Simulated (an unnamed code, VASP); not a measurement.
**Be3Ru in VASP and in the unnamed code**

The input INCAR:

```
PREC     = Accurate       # precision mode
ENCUT    = 600            # plane-wave cutoff, eV
EDIFF    = 1E-6           # SCF threshold, eV
ISMEAR   = 1              # smearing method
SIGMA    = 0.1            # smearing width, eV
LREAL    = F              # projectors in reciprocal space
LASPH    = T              # aspherical terms in the spheres
NELM     = 120            # most SCF steps
ALGO     = Normal         # electronic algorithm
ISIF     = 2              # what is computed and relaxed
LWAVE    = F              # write WAVECAR
LCHARG   = T              # write CHGCAR
GGA      = PS             # functional
LELF     = T              # ELF
LVHAR    = T            
NBANDS   = 30             # bands
GGA_COMPAT= F
```

Contents of KPOINTS:

```
Automatic mesh
0
Gamma
  6 6 6
```

Contents of POSCAR:

```
Be3Ru
1.0
    4.7775640000      0.0000000000      0.0000000000
   -2.3887820000      4.1374920000      0.0000000000
    0.0000000000      0.0000000000      3.7568130000
Be Ru
6 2
Direct
    0.1608660000      0.3217310000      0.2500000000
    0.6782690000      0.8391340000      0.2500000000
    0.1608660000      0.8391340000      0.2500000000
    0.8391340000      0.6782690000      0.7500000000
    0.3217310000      0.1608660000      0.7500000000
    0.8391340000      0.1608660000      0.7500000000
    0.3333333333      0.6666666667      0.7500000000
    0.6666666667      0.3333333333      0.2500000000
```

Input for the unnamed code:

```yaml
crystal:
  lattice:
    - [4.777564, 0.0, 0.0]
    - [-2.388782, 4.137492, 0.0]
    - [0.0, 0.0, 3.756813]
  atoms:
    - { symbol: Be, position: [0.160866, 0.321731, 0.25] }
    - { symbol: Be, position: [0.678269, 0.839134, 0.25] }
    - { symbol: Be, position: [0.16086600000000004, 0.839134, 0.25] }
    - { symbol: Be, position: [0.8391339999999999, 0.678269, 0.7499999999999999] }
    - { symbol: Be, position: [0.321731, 0.160866, 0.7499999999999999] }
    - { symbol: Be, position: [0.8391339999999999, 0.160866, 0.7499999999999999] }
    - { symbol: Ru, position: [0.3333333333333333, 0.6666666666666666, 0.7499999999999999] }
    - { symbol: Ru, position: [0.6666666666666666, 0.3333333333333333, 0.25] }
kpoints:
  mp_grid:
    grid: [6, 6, 6]
hamiltonian:
  xc: pbesol
scf:
  occupations:
    method: cold
    width: 0.1
output:
  write_density: true
  volumetric_format: [cube, npy]
  stress: true
  eigenvalues: true
```

Alike in both runs: task single point; functional PBEsol; k mesh 6 × 6 × 6; no spin polarisation.

|  | VASP | unnamed code |
| --- | --- | --- |
| version | VASP 6.6.1 | unnamed code |
| potentials or method | VASP PAW PBE potentials, release 64 (Be, Ru_pv), cutoff 600 eV | plane waves, PAW |
| occupations | methfessel-paxton of order 1, width 0.1 eV | cold, width 0.1 eV |
| valence electrons in the cell | 40 | 44 |

```tsv
	VASP	unnamed code	unnamed code less VASP
gap on the k mesh at the Fermi level (eV)	none	none	-
pressure (GPa)	-2.1	-2.4	-0.27
traceless stress, the component that is largest in VASP (GPa)	-1.15	-1.09	+0.060
```

VASP's potentials were made for PBE, not for PBEsol. A gap of «none» marks a metal or a gap that the smearing closes. VASP's potentials hold 40 valence electrons a cell and the unnamed code's 44, so a difference there can come from the potentials and not from the codes. The unnamed code's warnings: structure snapped to symmetry.
